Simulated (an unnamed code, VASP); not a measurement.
MgCd3O in VASP and in the unnamed code

INCAR

```
PREC     = Accurate       # precision mode
ENCUT    = 600            # plane-wave cutoff, eV
EDIFF    = 1E-7           # SCF threshold, eV
ISMEAR   = 0              # smearing method
SIGMA    = 0.1            # smearing width, eV
LREAL    = False          # projectors in reciprocal space
LASPH    = True           # aspherical terms in the spheres
NELM     = 120            # most SCF steps
ALGO     = Normal         # electronic algorithm
ISIF     = 3              # what is computed and relaxed
LWAVE    = False          # write WAVECAR
LCHARG   = False          # write CHGCAR
GGA      = PE             # functional
IBRION   = 2              # ionic algorithm
NSW      = 90             # ionic steps
EDIFFG   = -0.04          # ionic threshold
GGA_COMPAT= False        
NELMIN   = 4
```

Contents of KPOINTS:

```
regular mesh
0
Gamma
  4 4 4
```

POSCAR

```
MgCd3O
1.0
    4.4877220700      0.0000000000      0.0000000000
    0.0000000000      4.4877220700      0.0000000000
    0.0000000000      0.0000000000      5.0619580200
Mg Cd O
1 3 1
Direct
    0.5000000000      0.5000000000      0.5804528200
    0.5000000000      0.0000000000      0.0426836700
    0.0000000000      0.5000000000      0.0426836700
    0.5000000000      0.5000000000      0.1263733200
    0.0000000000      0.0000000000      0.9745571500
```

Input for the unnamed code:

```yaml
crystal:
  lattice:
    - [4.48772207, 0.0, 0.0]
    - [0.0, 4.48772207, 0.0]
    - [0.0, 0.0, 5.06195802]
  atoms:
    - { symbol: Mg, position: [0.5, 0.5, 0.58045282] }
    - { symbol: Cd, position: [0.5, 0.0, 0.04268367] }
    - { symbol: Cd, position: [0.0, 0.5, 0.04268367] }
    - { symbol: Cd, position: [0.5, 0.5, 0.12637332] }
    - { symbol: O, position: [0.0, 0.0, 0.97455715] }
basis:
  ecutwfc: 420
kpoints:
  mp_grid: { grid: [4, 4, 4] }
hamiltonian:
  xc: pbe
scf:
  occupations: { method: gaussian, width: 0.1 }
  lower_state_search: "off"
output:
  forces: true
  stress: true
  eigenvalues: true
relax:
  adjacent_minimum: "off"
  f_tol: 0.04
  max_steps: 70
  cell: { stress_tol: 0.4 }
```

Alike in both runs: task relaxation of cell and atoms; functional PBE; k mesh 4 × 4 × 4; occupations gaussian, width 0.1 eV; no spin polarisation.

|  | VASP | unnamed code |
| --- | --- | --- |
| version | VASP 6.6.1 | unnamed code |
| potentials or method | VASP PAW PBE potentials, release 64 (Mg, Cd, O), cutoff 600 eV | scalar-relativistic, plane waves, PAW |
| valence electrons in the cell | 44 | 76 |

|  | VASP | unnamed code | unnamed code less VASP |
| --- | --- | --- | --- |
| gap on the k mesh at the Fermi level, each at its own relaxed structure (eV) | none | none | - |
| relaxed volume (Å³/atom) | 25.21 | 29.01 | +3.799 |
| relaxed cell length with the largest relative difference (Å) | 4.154 | 4.616 | +0.4619 |

A gap of «none» marks a metal or a gap that the smearing closes. One of these differences is far larger than is usual between the two programs; its cause wasn't traced. VASP's potentials hold 44 valence electrons a cell and the unnamed code's 76, so a difference there can come from the potentials and not from the codes.

Noted on VASP's run: the volume moved by over 15 %.

How long it took:

- unnamed code: 238 s of wall time on 1 thread of an Intel Xeon at 2.5 GHz (Skylake/Cascade Lake), started by `dft run input.yaml --threads 1 --pin off --max-ram 2560MiB --backend cpu --events-out ev --progress --plain --runs-dir out`.

Each run was timed once on a shared host, so it is rough. The unnamed code's time covers its whole relaxation, of 15 steps. The unnamed code was a development build.
